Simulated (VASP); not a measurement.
# Al (P6_3/mmc) in VASP: a series of runs, part 2 of 2

VASP 6.6.1. The steps go on from the part before.

## (3) Vibrations by perturbation theory, PBEsol

INCAR

```
PREC     = Accurate       # precision mode
ENCUT    = 520            # plane-wave cutoff, eV
EDIFF    = 1E-8           # SCF threshold, eV
ISMEAR   = -1             # smearing method
SIGMA    = 0.05           # smearing width, eV
LREAL    = False          # projectors in reciprocal space
LASPH    = True           # aspherical terms in the spheres
NELM     = 60             # most SCF steps
ALGO     = Normal         # electronic algorithm
ISIF     = 2              # what is computed and relaxed
LWAVE    = False          # write WAVECAR
LCHARG   = False          # write CHGCAR
GGA      = PS             # functional
NBANDS   = 10             # bands
IBRION   = 8              # ionic algorithm
NSW      = 1              # ionic steps
```

KPOINTS

```
regular mesh
0
Gamma
  8 8 5
```

POSCAR

```
Al
1.0
    2.8124553515      0.0000000000      0.0000000000
   -1.4062276757      2.4356577814      0.0000000000
    0.0000000000      0.0000000000      4.8668500000
Al
2
Direct
    0.3333333333      0.6666666667      0.2500000000
    0.6666666667      0.3333333333      0.7500000000
```

Potentials or basis: VASP PAW PBE potentials, release 64 (Al).

Started as:

```bash
$ cat potpaw_PBE.64/Al/POTCAR > POTCAR
$ mpirun -np 1 vasp_std > vasp.out
```

OUTCAR:

```text
PREC = Accurate
   ENCUT = 520
   EDIFF = 1E-8
   ISMEAR = -1
   LREAL = False
   LASPH = True
   NELM = 60
   ISIF = 2
   GGA = PS
   IBRION = 8
   NSW = 1

 ion  position               nearest neighbor table
   1  0.333  0.667  0.250-   2 2.93   2 2.93   2 2.93   2 2.93   2 2.93   2 2.93
   2  0.667  0.333  0.750-   1 2.93   1 2.93   1 2.93   1 2.93   1 2.93   1 2.93

  LATTYP: Found a hexagonal cell.
 ALAT       =     2.8124553515
 C/A-ratio  =     1.7304630267

  Lattice vectors:

 A1 = (   2.8124553515,   0.0000000000,   0.0000000000)
 A2 = (  -1.4062276757,   2.4356577814,   0.0000000000)
 A3 = (   0.0000000000,   0.0000000000,   4.8668500000)

Analysis of symmetry for initial positions (statically):
=====================================================================
 Subroutine PRICEL returns:
 Original cell was already a primitive cell.

 Routine SETGRP: Setting up the symmetry group for a
 hexagonal supercell.

 Subroutine GETGRP returns: Found 24 space group operations
 (whereof 12 operations were pure point group operations)
 out of a pool of 24 trial point group operations.

The static configuration has the point symmetry D_3d.
 The point group associated with its full space group is D_6h.

Analysis of symmetry for dynamics (positions and initial velocities):
=====================================================================
 Subroutine PRICEL returns:
 Original cell was already a primitive cell.

 Routine SETGRP: Setting up the symmetry group for a
 hexagonal supercell.

 Subroutine GETGRP returns: Found 24 space group operations
 (whereof 12 operations were pure point group operations)
 out of a pool of 24 trial point group operations.

The dynamic configuration has the point symmetry D_3d.
 The point group associated with its full space group is D_6h.

 Subroutine INISYM returns: Found 24 space group operations
 (whereof 12 operations are pure point group operations),
 and found     1 'primitive' translations

----------------------------------------------------------------------------------------

                                     Primitive cell

  volume of cell :      33.3388

  direct lattice vectors                    reciprocal lattice vectors
     2.812455352  0.000000000  0.000000000     0.355561200  0.205283355  0.000000000
    -1.406227676  2.435657781  0.000000000     0.000000000  0.410566709  0.000000000
     0.000000000  0.000000000  4.866850000     0.000000000  0.000000000  0.205471712

  length of vectors
     2.812455352  2.812455351  4.866850000     0.410566709  0.410566709  0.205471712

  position of ions in fractional coordinates (direct lattice)
     0.333333333  0.666666667  0.250000000
     0.666666667  0.333333333  0.750000000

  ion indices of the primitive-cell ions
[... 435 lines left out ...]
      3       7.1903      2.00000
      4       8.3329      0.00011
      5      11.8604      0.00000
      6      14.9228      0.00000
      7      15.2569      0.00000
      8      16.3211      0.00000
      9      16.5811      0.00000
     10      17.3981      0.00000

 [... further k-points ...]
[... 5 lines left out ...]
  --------------------------------------------------------------------------------------
  -------------------------------------------------------------------------------------
  Total       -0.2986201     -0.2986201     -0.5584493     -0.0000000      0.0000000      0.0000000
  in kB      -14.3509208    -14.3509208    -26.8376485     -0.0000000      0.0000000      0.0000000
  external PRESSURE =     -18.5131634 kB  Pullay stress =       0.0000000 kB

 VOLUME and BASIS-vectors are now :
 -----------------------------------------------------------------------------
  energy-cutoff  :      520.00
  volume of cell :       33.34
      direct lattice vectors                 reciprocal lattice vectors
     2.812455352  0.000000000  0.000000000     0.355561200  0.205283355  0.000000000
    -1.406227676  2.435657781  0.000000000     0.000000000  0.410566709  0.000000000
     0.000000000  0.000000000  4.866850000     0.000000000  0.000000000  0.205471712

 POSITION                                       TOTAL-FORCE (eV/Angst)
 -----------------------------------------------------------------------------------
     -0.00000      1.62377      1.21671        -0.000000      0.000000      0.000000
      1.40623      0.81189      3.65014         0.000000     -0.000000      0.000000
 -----------------------------------------------------------------------------------
    total drift:                                0.000000     -0.000000     -0.000000

  FREE ENERGIE OF THE ION-ELECTRON SYSTEM (eV)
  ---------------------------------------------------
  free  energy   TOTEN  =        -8.0813443768 eV

  energy  without entropy=       -8.0716514133  energy(sigma->0) =       -8.07649790

[... ionic steps 2 to 3 ...]

--------------------------------------- Ionic step        4  -------------------------------------------

------------------------ aborting loop because EDIFF is reached ----------------------------------------

[... ionic steps 5 to 5 ...]

--------------------------------------- Ionic step        6  -------------------------------------------

 Free energy of the ion-electron system (eV)
  ---------------------------------------------------
  ---------------------------------------------------
  free energy    TOTEN  =        -0.01243451 eV

  energy without entropy =       -0.01243451

------------------------ aborting loop because EDIFF is reached ----------------------------------------

 INTERNAL STRAIN TENSOR  FOR ION    1  DIRECTION 3   (eV/Angst):
 -----------------------------------------------------------------------------
    -0.00212 -0.00000 -0.00000
     0.00000 -0.00212 -0.00000
    -0.00000  0.00000  0.00331

 INTERNAL STRAIN TENSOR FOR ION    2 for displacements in x,y,z  (eV/Angst):
          X           Y           Z          XY          YZ          ZX
  --------------------------------------------------------------------------------
  x     0.00000    -0.00000     0.00000     0.12128     0.00000     0.00000
  y     0.12128    -0.12128    -0.00000    -0.00000     0.00000     0.00000
  z    -0.00000    -0.00000     0.00000     0.00000     0.00000     0.00000

 SECOND DERIVATIVES (NOT SYMMETRIZED)
 ------------------------------------
               1X          1Y          1Z          2X          2Y          2Z
  1X    -0.788466   -0.000000    0.000000    0.788466    0.000000    0.000000
  1Y    -0.000000   -0.788466    0.000000    0.000000    0.788466    0.000000
  1Z    -0.000000    0.000000   -4.312214    0.000000    0.000000    4.312214
  2X     0.788466    0.000000    0.000000   -0.788466   -0.000000    0.000000
  2Y     0.000000    0.788466    0.000000   -0.000000   -0.788466    0.000000
  2Z     0.000000    0.000000    4.312214   -0.000000    0.000000   -4.312214

 Eigenvectors and eigenvalues of the dynamical matrix
 ----------------------------------------------------

   1 f  =    8.838669 THz    55.534996 2PiTHz  294.826269 cm-1    36.553782 meV
             X         Y         Z           dx          dy          dz
     -0.000000  1.623772  1.216713     0.000000    0.000000    0.707107
      1.406228  0.811886  3.650138    -0.000000    0.000000   -0.707107
[... 11 lines left out ...]
   4 f  =    0.000000 THz     0.000000 2PiTHz    0.000001 cm-1     0.000000 meV
             X         Y         Z           dx          dy          dz
     -0.000000  1.623772  1.216713    -0.633910   -0.290852   -0.116461
      1.406228  0.811886  3.650138    -0.633910   -0.290852   -0.116461

   5 f/i=    0.000000 THz     0.000000 2PiTHz    0.000001 cm-1     0.000000 meV
             X         Y         Z           dx          dy          dz
     -0.000000  1.623772  1.216713     0.311342   -0.555450   -0.307477
      1.406228  0.811886  3.650138     0.311342   -0.555450   -0.307477

   6 f/i=    0.000000 THz     0.000000 2PiTHz    0.000003 cm-1     0.000000 meV
             X         Y         Z           dx          dy          dz
     -0.000000  1.623772  1.216713     0.034991   -0.326926    0.626015
      1.406228  0.811886  3.650138     0.034991   -0.326926    0.626015

--------------------------------------------------------------------------------------------------------

 ELASTIC MODULI CONTR FROM IONIC RELAXATION (kBar)
 Direction    XX          YY          ZZ          XY          YZ          ZX
 --------------------------------------------------------------------------------
 XX          -0.8965      0.8965      0.0000     -0.0000      0.0000      0.0000
 YY           0.8965     -0.8965     -0.0000     -0.0000      0.0000      0.0000
 ZZ           0.0000     -0.0000     -0.0000     -0.0000      0.0000      0.0000
 XY          -0.0000     -0.0000     -0.0000     -0.8965     -0.0000     -0.0000
 YZ           0.0000      0.0000      0.0000     -0.0000     -0.0000     -0.0000
 ZX           0.0000      0.0000      0.0000     -0.0000     -0.0000     -0.0000
 --------------------------------------------------------------------------------
```

It took 37 s on 1 thread of Intel Xeon 6975P-C, shared host; peak memory 0.2 GiB.

Results:

```
Highest phonon frequency at Γ : 295 cm⁻¹
```

Phonon frequencies in cm⁻¹ (negative: imaginary):
| q point | frequencies |
| --- | --- |
| (0.000, 0.000, 0.000) | 0 0 0 126 126 295 |

Caveat: the cell wasn't relaxed at this level first, which shifts response properties; the PAW data sets were made with another functional, which shifts forces and pressure a little.

## (4) Elastic constants, PBEsol

INCAR

```
  ALGO = Normal
  EDIFF = 1E-8
  ENCUT = 600
  GGA = PS
  IBRION = 6
  ISIF = 3
  ISMEAR = -1
  LASPH = T
  LCHARG = F
  LREAL = F
  LWAVE = F
  NBANDS = 10
  NELM = 100
  NFREE = 2
  NSW = 1
  POTIM = 0.015
  PREC = Accurate
  SIGMA = 0.05
```

KPOINTS

```
k-points
0
Gamma
  8 8 5
```

POSCAR is that of step 3.

Started as:

```bash
$ cat potpaw_PBE.64/Al/POTCAR > POTCAR
$ mpirun -np 1 vasp_std > vasp.out
```

Wall time 3.3 min (1 thread of Intel Xeon 6975P-C, shared host); peak memory 0.22 GiB.

Results (log left out):

- Voigt bulk modulus: 72 GPa
- Highest phonon frequency at Γ: 295 cm⁻¹

Phonon frequencies in cm⁻¹ (negative: imaginary):
```tsv
q point	frequencies
(0.000, 0.000, 0.000)	0 0 0 126 126 295
```

Elastic tensor in Voigt notation (GPa, in the Cartesian axes of the cell as first typed):
```
152  47  26   0   0   0
 47 152  26   0   0   0
 26  26 149   0   0   0
  0   0   0 -71   0   0
  0   0   0   0 -71   0
  0   0   0   0   0  52
```

Clamped-ion elastic tensor (GPa):
```
152  47  26   0   0   0
 47 152  26   0   0   0
 26  26 149   0   0   0
  0   0   0 -71   0   0
  0   0   0   0 -71   0
  0   0   0   0   0  52
```

On the elastic constants: the pressures along x, y and z are −1.4, −1.4 and −2.7 GPa, from the first "in kB" line of OUTCAR. That line isn't among those quoted here. VASP's IBRION = 6 tables leave the pressure out of the nine constants of the upper-left block (C11, C12, …, C33). This is a convention, and it matters only for a stressed cell: the moduli and the test of stability need the slopes of stress against strain, which include it. So each of those nine had the mean of the pressures along its two axes added, and the others, such as C44, are unchanged. For a stress that isn't hydrostatic this is approximate, and the constants may still be off by about 1.2 GPa. That makes C11 152 GPa in place of 153, and the Voigt bulk modulus 72 GPa in place of 74.

Caveat: the cell is under stress, which shifts elastic constants; the elastic tensor has a negative eigenvalue, so either the cell is unstable as it stands or the mesh is too thin; the PAW data sets were made with another functional, which shifts forces and pressure a little.
